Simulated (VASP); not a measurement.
Ru: relaxation of shape and atoms at fixed volume with PBE

Crystal: Ru.

```xyz
2
Lattice="2.7765 0.0000 0.0000 -1.3883 2.4045 0.0000 0.0000 0.0000 4.3718" Properties=species:S:1:pos:R:3 pbc="T T T"
Ru    0.0000    1.6030    1.0929
Ru    1.3883    0.8015    3.2788
```

```json
{
 "Program": "VASP 6.6.1",
 "Task": "relaxation of shape and atoms at fixed volume",
 "Functional": "PBE",
 "Potentials or basis": "VASP PAW PBE potentials, release 64 (Ru_pv)",
 "Cutoff": "500 eV",
 "k mesh": "24 × 24 × 14",
 "Occupations": "gaussian, width 0.1 eV",
 "Spin": "no spin polarisation",
 "Dipole correction": "no",
 "Further INCAR settings": "ALGO = Normal; EDIFF = 1e-07; IBRION = 2; EDIFFG = -0.01; NSW = 50; ISIF = 4"
}
```

```yaml
Energy_gained_by_relaxing: 0.0 meV/atom
Ionic_steps: 3
Pressure_after_relaxing: -15.8 GPa
Band_gap_on_the_k_mesh: zero (bands 14 and 15 overlap by 2.83 eV)
```

Final structure:
```yaml
crystal:
  lattice:
    - [2.77794, 0.00000, 0.00000]
    - [-1.38897, 2.40577, 0.00000]
    - [0.00000, 0.00000, 4.36731]
  atoms:
    - { symbol: Ru, position: [0.33333, 0.66667, 0.25000] }
    - { symbol: Ru, position: [0.66667, 0.33333, 0.75000] }
```

Levels at points of the mesh, in eV from the Fermi level:
| k point | band 10 | band 11 | band 12 | band 13 | band 14 | band 15 | band 16 | band 17 | band 18 |
| --- | --- | --- | --- | --- | --- | --- | --- | --- | --- |
| (0.00, 0.00, 0.00) | -2.34 | -2.12 | -1.72 | -1.72 | -1.30 | -1.30 | 1.05 | 1.05 | 1.30 |
| (0.50, 0.00, 0.00) | -2.75 | -1.85 | -1.69 | -1.36 | 1.21 | 1.59 | 1.71 | 3.67 | 5.59 |
| (0.00, 0.00, 0.50) | -2.50 | -2.50 | -2.50 | -2.45 | -2.45 | 0.47 | 0.47 | 0.47 | 0.47 |
| (0.50, 0.00, 0.50) | -4.05 | -0.97 | -0.97 | 0.40 | 0.40 | 1.45 | 1.45 | 3.12 | 3.12 |

Run time: 4.1 min on 1 thread of Oxide Virtual Turin-like Processor (shared host), peak memory 0.27 GiB.
